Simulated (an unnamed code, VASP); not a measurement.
# InSbO4 in VASP and in the unnamed code

```xyz
6
Lattice="4.5945 0.0000 0.0000 -2.2973 3.9790 0.0000 0.0000 0.0000 5.5046" Properties=species:S:1:pos:R:3 pbc="T T T"
In    0.0000    0.0000    2.7523
Sb    0.0000    0.0000    0.0000
O     0.0000    2.6526    2.7523
O     2.2973    1.3263    2.7523
O     0.0000    2.6526    0.0000
O     2.2973    1.3263    0.0000
```

Alike in both runs: task relaxation of cell and atoms; functional PBE; k mesh 6 × 6 × 4; occupations gaussian, width 0.1 eV; no spin polarisation.

|  | VASP | unnamed code |
| --- | --- | --- |
| version | VASP 6.6.1 | unnamed code |
| potentials or method | VASP PAW PBE potentials, release 64 (In_d, Sb_d_GW, O) | scalar-relativistic, plane waves, PAW |
| plane-wave cutoff (eV) | 700 | 420 |
| valence electrons in the cell | 52 | 52 |

|  | VASP | unnamed code | unnamed code less VASP |
| --- | --- | --- | --- |
| gap on the k mesh at the Fermi level, each at its own relaxed structure (eV) | none | none | - |
| relaxed volume (Å³/atom) | 15.47 | 18.74 | +3.271 |
| relaxed length of the cell vector where the two differ most in proportion (Å) | 7.125 | 8.550 | +1.4243 |

A gap of «none» marks a metal or a gap that the smearing closes. One of these differences is far larger than is usual between the two programs; its cause wasn't traced.

Neither program's run includes spin-orbit coupling.

Cost of the runs:

- unnamed code: 111 s of wall time on 1 thread of an Arm Neoverse V1, started by `dft run input.yaml --threads 1 --pin off --max-ram 2560MiB --backend cpu --events-out ev --progress --plain --runs-dir out`.

Each time is that of a single run on a shared host, so it is rough. The unnamed code's time covers its whole relaxation, of 26 steps. The unnamed code was a development build. These times show the scale of the cost.
